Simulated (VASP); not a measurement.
**Sn4O7 (a cell with a defect): single point with LDA**

The system is Sn4O7 (a cell with a defect).

```
CELL_PARAMETERS angstrom
3.96977 -3.96977 0.00000
3.96977 3.96977 0.00000
-1.98488 1.98488 5.08826
ATOMIC_POSITIONS crystal
Sn 0.00000 0.25000 0.50000
Sn 0.50000 0.75000 0.50000
Sn 0.50000 0.50000 0.00000
Sn 0.00000 0.00000 0.00000
O 0.79701 0.00000 0.59403
O 0.32718 0.27912 0.09612
O 0.70299 0.75000 0.90597
O 0.70299 0.50000 0.40597
O 0.20299 0.00000 0.40597
O 0.79701 0.25000 0.09403
O 0.29701 0.75000 0.09403
```

This cell differs from its parent crystal: atoms taken out, atom 6 moved -0.167 of the way to it and +0.900 Å across, host rigid.

```json
{"Program": "VASP 6.6.1", "Task": "single point", "Functional": "LDA", "Potentials or basis": "VASP PAW LDA potentials, release 64 (Sn_d, O)", "Cutoff": "520 eV", "k mesh": "6 × 4 × 6", "Occupations": "gaussian, width 0.05 eV", "Spin": "no spin polarisation", "Dipole correction": "no", "Charge": "2", "Further INCAR settings": "ALGO = Normal; EDIFF = 1e-06; NBANDS = 60; NELECT = 96.0"}
```

| Item | Value |
| --- | --- |
| Largest force | 5.932 eV/Å |

Forces in eV/Å, atoms in the order of the input:
```
Sn  -1.954  0.117 -1.205
Sn   2.330  0.031 -0.422
Sn   3.947 -0.099  0.500
Sn   1.325  0.106  0.068
O    1.378 -0.037  1.088
O   -5.709  0.056 -1.610
O   -2.235  0.022 -1.304
O    0.729 -0.209  1.588
O   -0.296 -0.058  0.989
O    0.401 -0.584  0.118
O    0.084  0.655  0.191
```

Levels at points of the mesh, in eV from the Fermi level:
| k point | band 45 | band 46 | band 47 | band 48 | band 49 | band 50 | band 51 | band 52 |
| --- | --- | --- | --- | --- | --- | --- | --- | --- |
| (0.00, 0.00, 0.00) | -0.93 | -0.91 | -0.67 | -0.47 | 0.08 | 2.61 | 3.47 | 3.71 |
| (0.50, 0.00, 0.00) | -1.19 | -1.01 | -0.67 | -0.20 | 0.44 | 1.87 | 3.57 | 4.48 |
| (0.50, 0.00, 0.50) | -1.06 | -0.89 | -0.49 | -0.22 | 0.29 | 2.00 | 3.36 | 4.44 |
| (0.00, 0.50, 0.00) | -1.06 | -0.75 | -0.73 | -0.19 | 0.36 | 1.70 | 3.78 | 4.54 |
| (0.50, 0.50, 0.00) | -1.25 | -0.97 | -0.82 | -0.73 | 0.62 | 1.90 | 4.13 | 4.54 |
| (0.50, 0.50, 0.50) | -1.21 | -1.04 | -0.75 | -0.63 | 0.43 | 2.08 | 3.72 | 4.51 |
| (0.00, 0.00, 0.50) | -0.96 | -0.83 | -0.70 | 0.04 | 0.46 | 2.22 | 2.77 | 4.23 |
| (0.00, 0.50, 0.50) | -1.00 | -0.86 | -0.75 | -0.20 | 0.41 | 2.19 | 3.17 | 4.38 |

It took 20 min on 1 thread of Intel Xeon 8481C (shared host), peak memory 0.58 GiB.

Caveat: the cell carries a net charge on a neutralising background, which shifts energy and pressure; the cell differs from its parent crystal (atoms taken out, atom 6 moved -0.167 of the way to it and +0.900 Å across, host rigid); the cell is charged against a uniform background, so pressure and absolute levels hang on convention; spin-orbit coupling is left out, which moves the levels of the heavy elements.
